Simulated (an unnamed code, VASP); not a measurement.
**One calculation of Na, two programs**

```
Na
1.0
     7.03017    0.96747    0.92138
    -0.98423    6.35000   -0.26448
     3.16068    3.80381    5.17471
Na
6
Direct
  0.54274 0.11659 0.56581
  0.39017 0.96120 0.21714
  0.20827 0.45026 0.89915
  0.05796 0.29416 0.55019
  0.87572 0.78319 0.23181
  0.72376 0.62752 0.88295
```

Alike in both runs: functional PBE; k mesh 4 × 4 × 4; occupations gaussian, width 0.1 eV; no spin polarisation.

The unnamed code relaxed the structure, and its values are those at the end. VASP's run is a single point on that final structure, the one shown.

```csv
,VASP,unnamed code
version,VASP 6.6.1,unnamed code
potentials or method,"VASP PAW PBE potentials, release 64 (Na_pv)","scalar-relativistic, plane waves, PAW"
plane-wave cutoff (eV),520,420
valence electrons in the cell,42,54
```

The unnamed code gave:

```
gap on the k mesh at the Fermi level (eV) : none
pressure (GPa)                            : 0.1
rms of the force components (eV/Å)        : 0.005
```

Task: What did VASP give for the same quantities?

Result: gap on the k mesh at the Fermi level (eV): none; pressure (GPa): 0.0; rms of the force components (eV/Å): 0.005.

A gap of «none» marks a metal or a gap that the smearing closes. VASP's potentials hold 42 valence electrons a cell and the unnamed code's 54, so a difference there can come from the potentials and not from the codes.
